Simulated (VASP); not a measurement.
Wanted: the native input for a VASP 6.6.1 run.

```yaml
Task: single point
Functional: r2SCAN
Potentials_or_basis: VASP PAW PBE potentials, release 64 (Ca_sv, Se)
Cutoff: 520 eV
k_mesh: 6 × 6 × 4
Occupations: fermi-dirac, width 0.02 eV
Spin: no spin polarisation
Dipole_correction: no
Further_INCAR_settings: ALGO = Normal; EDIFF = 1e-06; NBANDS = 24
```

CaSe:

```
Ca Se
1.0
     4.13168    0.00000    0.00000
    -2.06584    3.57814    0.00000
     0.00000    0.00000    7.16250
Ca Se
2 2
Cartesian
  0.0000 0.0000 0.0000
  0.0000 0.0000 3.5813
  0.0000 2.3854 1.7906
  2.0658 1.1927 5.3719
```

These files were run (other wordings do the same):

POSCAR

```
CaSe
1.0
    4.1316821786      0.0000000000      0.0000000000
   -2.0658410893      3.5781417271      0.0000000000
    0.0000000000      0.0000000000      7.1625032202
Ca Se
2 2
Direct
    0.0000000000      0.0000000000      0.0000000000
    0.0000000000      0.0000000000      0.5000000000
    0.3333333333      0.6666666667      0.2500000000
    0.6666666667      0.3333333333      0.7500000000
```

INCAR.step1

```
SYSTEM = CaSe
ALGO = Normal ; EDIFF = 1E-4
ENCUT = 520 ; GGA = PE
ISMEAR = -1 ; LASPH = .True.
LCHARG = .False. ; LREAL = .False.
LWAVE = .True. ; NBANDS = 24
NELM = 80 ; PREC = Accurate
SIGMA = 0.02
```

INCAR.step2

```
SYSTEM = CaSe
ALGO = Normal ; EDIFF = 1E-6
ENCUT = 520 ; ISIF = 2
ISMEAR = -1 ; ISTART = 1
LASPH = .True. ; LCHARG = .False.
LMIXTAU = .True. ; LREAL = .False.
LWAVE = .False. ; METAGGA = R2SCAN
NBANDS = 24 ; NELM = 80
PREC = Accurate ; SIGMA = 0.02
```

KPOINTS

```
k-points
0
Gamma
  6 6 4
  0 0 0
```

Potentials or basis: VASP PAW PBE potentials, release 64 (Ca_sv, Se).

Command:

```console
$ cat potpaw_PBE.64/Ca_sv/POTCAR potpaw_PBE.64/Se/POTCAR > POTCAR
$ cp INCAR.step1 INCAR
$ mpirun -np 1 vasp_std > vasp.out
$ cp INCAR.step2 INCAR
$ mpirun -np 1 vasp_std > vasp.out
```

It gave:

| Item | Value |
| --- | --- |
| Pressure | 0.2 GPa |
| Band gap on the k mesh | 2.69 eV (least direct gap 2.93 eV) |

Caveat: the PAW data sets were made with another functional, which shifts forces and pressure a little.

Run time: 7.7 min on 1 thread of Intel Xeon 8259CL (shared host), peak memory 0.23 GiB.
